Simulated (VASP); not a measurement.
Runs of VASP 6.6.1 on K. The structure is that of space group Im-3m (No. 229), or close to it. The cells are those of the table. 

```csv
task,cell,gap on the mesh (eV),pressure (GPa)
single point,"a = 3.028 Å, angles 109.5°, 1 atom",none,30.3
relaxation of cell and atoms,"relaxed to 10 GPa from a = 4.525 Å, angles 109.5°, 1 atom",none,10.0
relaxation of cell and atoms,"relaxed from a = 4.525 Å, angles 109.5°, 1 atom",none,0.0
relaxation of cell and atoms,"relaxed to 20 GPa from a = 4.525 Å, angles 109.5°, 1 atom",none,20.0
single point,"a = 2.824 Å, angles 109.5°, 1 atom",none,40.9
single point,"a = 3.552 Å, angles 109.5°, 1 atom",none,10.0
single point,"a = 3.259 Å, angles 109.5°, 1 atom",none,(a)
single point,"a = 4.525 Å, angles 109.5°, 1 atom",none,0.0
```

Alike in all rows: level PBEsol; potentials or basis VASP PAW PBE potentials, release 64 (K_sv); no spin polarisation; k mesh 7 × 7 × 7; cutoff (eV) 500; smearing fermi-dirac 0.1 eV.

Fill in the values left out.

(a) 20.1.

Caveats: some runs use coarse meshes; the PAW data sets were made with another functional, which shifts forces and pressure a little; the cell is relaxed towards a set pressure, so the run minimises the enthalpy, not the energy (at least some runs); the cell stands under pressure (at least some runs).

A gap of «none» marks levels without a gap at the run's occupations.

Wall times: PBEsol single point (5 runs), 4.1 to 12 s each; PBEsol cell relaxation (3 runs), 23 s to 1.7 min each. They ran on one MPI rank of Intel Xeon (Emerald Rapids) or Intel Xeon 8481C. Launch command: `mpirun -np 1 vasp_std > vasp.out`. The times give a sense of scale, and aren't a controlled comparison. The hosts were shared with other jobs, which can slow a run.
